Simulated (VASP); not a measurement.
# Se (P4/mmm) in VASP: further runs

The runs below take Se through single point, with LDA.

Program: VASP 6.6.1. These are calculated values, not measurements. Logs are shortened: lines on timing, memory, paths and dates and some standing lists are left out, and cuts for length are marked.

## (1) The cell of the first run

It takes space group P4/mmm (No. 123, tetragonal). Conventional cell: a = 2.811 Å, b = 2.811 Å, c = 2.895 Å, α = 90.00°, β = 90.00°, γ = 90.00°. Se (site symmetry 4/mmm) has 6 Se at 2.81 to 2.89 Å within 3.7 Å.

## (2) Single point, LDA (strain +0.000 along x and y, +0.030 along z)

INCAR

```
SYSTEM = Se
ALGO = Normal
EDIFF = 1E-6
ENCUT = 520
GGA = CA
ISIF = 2
ISMEAR = 0
LASPH = .True.
LCHARG = .True.
LELF = .True.
LREAL = .False.
LVHAR = .True.
LWAVE = .False.
NBANDS = 9
NELM = 100
PREC = Accurate
SIGMA = 0.15
```

KPOINTS

```
k-points
0
Gamma
  16 16 16
  0 0 0
```

POSCAR

```
Se
1.0
    2.8105630200      0.0000000000      0.0000000000
    0.0000000000      2.8105630200      0.0000000000
    0.0000000000      0.0000000000      2.8948799106
Se
1
Direct
    0.0000000000      0.0000000000      0.0000000000
```

Potentials or basis: VASP PAW LDA potentials, release 64 (Se).

Run with:

```sh
$ cat potpaw_LDA.64/Se/POTCAR > POTCAR
$ mpirun -np 1 vasp_std > vasp.out
```

OUTCAR:

```text
SYSTEM = Se
   EDIFF = 1E-6
   ENCUT = 520
   GGA = CA
   ISIF = 2
   ISMEAR = 0
   LASPH = .True.
   LREAL = .False.
   NELM = 100
   PREC = Accurate

 ion  position               nearest neighbor table
   1  0.000  0.000  0.000-

  LATTYP: Found a simple tetragonal cell.
 ALAT       =     2.8105630200
 C/A-ratio  =     1.0300000000

  Lattice vectors:

 A1 = (   2.8105630200,   0.0000000000,   0.0000000000)
 A2 = (   0.0000000000,   2.8105630200,   0.0000000000)
 A3 = (   0.0000000000,   0.0000000000,   2.8948799106)

Analysis of symmetry for initial positions (statically):
=====================================================================
 Subroutine PRICEL returns:
 Original cell was already a primitive cell.

 Routine SETGRP: Setting up the symmetry group for a
 simple tetragonal supercell.

 Subroutine GETGRP returns: Found 16 space group operations
 (whereof 16 operations were pure point group operations)
 out of a pool of 16 trial point group operations.

The static configuration has the point symmetry D_4h.

Analysis of symmetry for dynamics (positions and initial velocities):
=====================================================================
 Subroutine PRICEL returns:
 Original cell was already a primitive cell.

 Routine SETGRP: Setting up the symmetry group for a
 simple tetragonal supercell.

 Subroutine GETGRP returns: Found 16 space group operations
 (whereof 16 operations were pure point group operations)
 out of a pool of 16 trial point group operations.

The dynamic configuration has the point symmetry D_4h.

 Subroutine INISYM returns: Found 16 space group operations
 (whereof 16 operations are pure point group operations),
 and found     1 'primitive' translations

----------------------------------------------------------------------------------------

                                     Primitive cell

  volume of cell :      22.8674

  direct lattice vectors                    reciprocal lattice vectors
     2.810563020  0.000000000  0.000000000     0.355800597  0.000000000  0.000000000
     0.000000000  2.810563020  0.000000000     0.000000000  0.355800597  0.000000000
     0.000000000  0.000000000  2.894879911     0.000000000  0.000000000  0.345437473

  length of vectors
     2.810563020  2.810563020  2.894879911     0.355800597  0.355800597  0.345437473

  position of ions in fractional coordinates (direct lattice)
     0.000000000  0.000000000  0.000000000

  ion indices of the primitive-cell ions
   primitive index   ion index
                 1           1

----------------------------------------------------------------------------------------

 KPOINTS: k-points

Automatic generation of k-mesh.
 Grid dimensions read from file:
 generate k-points for:   16   16   16

 Generating k-lattice:

  Cartesian coordinates                     Fractional coordinates (reciprocal lattice)
     0.022237537  0.000000000  0.000000000     0.062500000  0.000000000  0.000000000
     0.000000000  0.022237537  0.000000000     0.000000000  0.062500000  0.000000000
     0.000000000  0.000000000  0.021589842     0.000000000  0.000000000  0.062500000

  Length of vectors
     0.022237537  0.022237537  0.021589842

  Shift w.r.t. Gamma in fractional coordinates (k-lattice)
     0.000000000  0.000000000  0.000000000

 Subroutine IBZKPT returns following result:
 ===========================================

 Found    405 irreducible k-points:

 Following reciprocal coordinates:
            Coordinates               Weight
  0.000000  0.000000  0.000000      1.000000
  0.062500  0.000000  0.000000      4.000000
  0.125000  0.000000  0.000000      4.000000
  0.187500  0.000000  0.000000      4.000000
  0.250000  0.000000  0.000000      4.000000
  0.312500  0.000000  0.000000      4.000000
[... 16 lines left out ...]
  0.437500  0.125000  0.000000      8.000000
  0.500000  0.125000  0.000000      4.000000
 [... further k-points ...]
   k-points           NKPTS =    405   k-points in BZ     NKDIM =    405   number of bands    NBANDS=      9
   number of dos      NEDOS =    301   number of ions     NIONS =      1
   total plane-waves  NPLWV =  13824
   dimension x,y,z NGX =    24 NGY =   24 NGZ =   24
   dimension x,y,z NGXF=    48 NGYF=   48 NGZF=   48
   ions per type =               1
   NGX,Y,Z   is equivalent  to a cutoff of  14.20, 14.20, 13.78 a.u.
   NGXF,Y,Z  is equivalent  to a cutoff of  28.39, 28.39, 27.57 a.u.
 SYSTEM =  Se
   PREC   = accura    normal or accurate (medium, high low for compatibility)
   ISTART =      0    job   : 0-new  1-cont  2-samecut
   ICHARG =      2    charge: 1-file 2-atom 10-const
   ISPIN  =      1    spin polarized calculation?
   LNONCOLLINEAR =      F non collinear calculations
   LSORBIT =      F    spin-orbit coupling
   LASPH  =      T    aspherical Exc in radial PAW
   ENCUT  =  520.0 eV  38.22 Ry    6.18 a.u.   5.23  5.23  5.38*2*pi/ulx,y,z
   NELM   =    100;   NELMIN=  2; NELMDL= -5     # of ELM steps
   EDIFF  = 0.1E-05   stopping-criterion for ELM
   LREAL  =      F    real-space projection
   EDIFFG = 0.1E-04   stopping-criterion for IOM
   NSW    =      0    number of steps for IOM
   IBRION =     -1    ionic relax: 0-MD 1-quasi-New 2-CG
   NFREE  =      0    steps in history (QN), initial steepest desc. (CG)
   ISIF   =      2    stress and relaxation
   ISYM   =      2    0-nonsym 1-usesym 2-fastsym
   POTIM  = 0.5000    time-step for ionic-motion
   TEBEG  =    0.0;   TEEND  =   0.0 temperature during run
   PSTRESS=    0.0 pullay stress
   NELECT =       6.0000    total number of electrons
   NUPDOWN=      -1.0000    fix difference up-down
   EMIN   =  10.00;   EMAX   =-10.00  energy-range for DOS
   EFERMI =   0.00;   METHOD = LEGACY
   ISMEAR =     0;   SIGMA  =   0.15  broadening in eV -4-tet -1-fermi 0-gaus
   EFERMI_NEDOS =   21; number of points for ismear=-14 and -15
   IALGO  =     38    algorithm
   IMIX   =      4    mixing-type and parameters
     AMIX     =   0.40;   BMIX     =  1.00
     AMIX_MAG =   1.60;   BMIX_MAG =  1.00
  volume/ion in A,a.u.               =      22.87       154.32
  Fermi-wavevector in a.u.,A,eV,Ry     =   1.048060  1.980546 14.945046  1.098430
  Thomas-Fermi vector in A             =   2.182966
   LORBIT       =      0    0 simple, 1 ext, 2 COOP (PROOUT), +10 PAW based schemes
   GGA     = CA    functional components
   LHFCALC =     F    Hartree Fock is set to
   AEXX    =    0.0000 exact exchange contribution
   IVDW    =     0    specifies the selected vdW correction
   LEPSILON=     F    determine dielectric tensor
   LRPA    =     F    only Hartree local field effects (RPA)
 non-spin polarized calculation
 Gauss-broadening in eV      SIGMA  =   0.15
  energy-cutoff  :      520.00
  volume of cell :       22.87
 maximum number of plane-waves:       635
 NGX is ok and might be reduce to    24

 number of electron       5.9999999 magnetization

 Free energy of the ion-electron system (eV)
  ---------------------------------------------------
  ext. energy  EPLUGINS =         0.00000000
  ---------------------------------------------------
  free energy    TOTEN  =        -4.05148047 eV

  energy without entropy =       -4.04550102  energy(sigma->0) =       -4.04849074

 E-fermi :   4.5133     XC(G=0): -10.1091

 val. band max:        4.5131133343   @ k =   0.1875   0.1875   0.1250
 cond. band min:       4.5260849245   @ k =   0.5000   0.5000   0.2500
 fundamental gap:      0.0129715903
 Fermi energy:         4.5133255981

 k-point     1 :       0.0000    0.0000    0.0000
  band No.  band energies     occupation
      1     -11.3637      2.00000
      2       5.4501      0.00000
      3       6.1777      0.00000
      4       6.1777      0.00000
      5      11.7655      0.00000
      6      12.5578      0.00000
      7      12.6273      0.00000
      8      26.4352      0.00000
      9      26.4353      0.00000

 k-point     2 :       0.0625    0.0000    0.0000
  band No.  band energies     occupation
      1     -11.3068      2.00000
      2       5.4956      0.00000
      3       5.5433      0.00000
      4       6.2224      0.00000
      5      11.8382      0.00000
      6      12.6538      0.00000
      7      13.3338      0.00000
      8      25.1840      0.00000
      9      25.9470      0.00000

 k-point     3 :       0.1250    0.0000    0.0000
  band No.  band energies     occupation
      1     -11.1385      2.00000
      2       4.1631      1.99904
      3       5.6285      0.00000
      4       6.3531      0.00000
      5      12.0366      0.00000
      6      12.8361      0.00000
      7      15.0339      0.00000
      8      23.4867      0.00000
      9      24.2822      0.00000

 k-point     4 :       0.1875    0.0000    0.0000
  band No.  band energies     occupation
      1     -10.8670      2.00000
      2       2.6078      2.00000
      3       5.8380      0.00000
      4       6.5588      0.00000
      5      12.3574      0.00000
      6      13.1341      0.00000
      7      17.0300      0.00000
      8      21.8741      0.00000
      9      22.6954      0.00000

 k-point     5 :       0.2500    0.0000    0.0000
  band No.  band energies     occupation
      1     -10.5086      2.00000
      2       1.1063      2.00000
      3       6.1038      0.00000
      4       6.8193      0.00000
      5      12.7934      0.00000
      6      13.5418      0.00000
      7      18.7208      0.00000
      8      20.4322      0.00000
      9      21.2727      0.00000

 k-point     6 :       0.3125    0.0000    0.0000
  band No.  band energies     occupation
      1     -10.0943      2.00000
      2      -0.2337      2.00000
      3       6.3944      0.00000
      4       7.1032      0.00000
      5      13.3218      0.00000
      6      14.0513      0.00000
      7      19.1353      0.00000
      8      19.2150      0.00000
      9      20.0712      0.00000
[... 169 lines left out ...]
 k-point    21 :       0.3125    0.1250    0.0000
  band No.  band energies     occupation
      1      -9.8702      2.00000
      2      -0.0195      2.00000
      3       5.2337      0.00000
      4       6.5654      0.00000
      5      13.5103      0.00000
      6      15.4232      0.00000
      7      17.6197      0.00000
      8      19.4287      0.00000
      9      20.4998      0.00000

 k-point    22 :       0.3750    0.1250    0.0000
  band No.  band energies     occupation
      1      -9.4553      2.00000
      2      -1.1081      2.00000
      3       5.5557      0.00000
      4       6.8331      0.00000
      5      14.0022      0.00000
      6      15.0679      0.00000
      7      17.5846      0.00000
      8      18.5026      0.00000
      9      19.7507      0.00000

 k-point    23 :       0.4375    0.1250    0.0000
  band No.  band energies     occupation
      1      -9.1294      2.00000
      2      -1.8432      2.00000
      3       5.7953      0.00000
      4       7.0268      0.00000
      5      14.2018      0.00000
      6      14.9378      0.00000
      7      17.7840      0.00000
      8      17.9108      0.00000
      9      18.9307      0.00000

 k-point    24 :       0.5000    0.1250    0.0000
  band No.  band energies     occupation
      1      -9.0021      2.00000
      2      -2.1076      2.00000
      3       5.8853      0.00000
      4       7.0981      0.00000
      5      14.1428      0.00000
      6      15.0479      0.00000
      7      17.7064      0.00000
      8      17.9420      0.00000
      9      18.5294      0.00000

 [... further k-points ...]

------------------------ aborting loop because EDIFF is reached ----------------------------------------

  FORCE on cell =-STRESS in cart. coord.  units (eV):
  Direction    XX          YY          ZZ          XY          YZ          ZX
  --------------------------------------------------------------------------------------
  -------------------------------------------------------------------------------------
  Total       -0.6754853     -0.6754853     -0.8706025      0.0000000      0.0000000      0.0000000
  in kB      -47.3270312    -47.3270312    -60.9976785      0.0000000      0.0000000      0.0000000
  external PRESSURE =     -51.8839136 kB  Pullay stress =       0.0000000 kB

 VOLUME and BASIS-vectors are now :
 -----------------------------------------------------------------------------
  energy-cutoff  :      520.00
  volume of cell :       22.87
      direct lattice vectors                 reciprocal lattice vectors
     2.810563020  0.000000000  0.000000000     0.355800597  0.000000000  0.000000000
     0.000000000  2.810563020  0.000000000     0.000000000  0.355800597  0.000000000
     0.000000000  0.000000000  2.894879911     0.000000000  0.000000000  0.345437473

 POSITION                                       TOTAL-FORCE (eV/Angst)
 -----------------------------------------------------------------------------------
      0.00000      0.00000      0.00000         0.000000      0.000000      0.000000
 -----------------------------------------------------------------------------------
    total drift:                               -0.000000      0.000000      0.000000

  FREE ENERGIE OF THE ION-ELECTRON SYSTEM (eV)
  ---------------------------------------------------
  free  energy   TOTEN  =        -4.0514804694 eV

  energy  without entropy=       -4.0455010153  energy(sigma->0) =       -4.04849074
```

It took 35 s on 1 thread of Intel Xeon 6975P-C (Granite Rapids), shared host; peak memory 0.19 GiB.

What came out:

* Free energy: -4.0515 eV
* Pressure: -5.2 GPa
* Band gap on the k mesh: zero (bands 3 and 4 overlap by 5.92 eV)

Caveat: the cell differs from its parent crystal (strain +0.000 along x and y, +0.030 along z); the cell stands under tension.

(Part 1 of 2 ends here.)
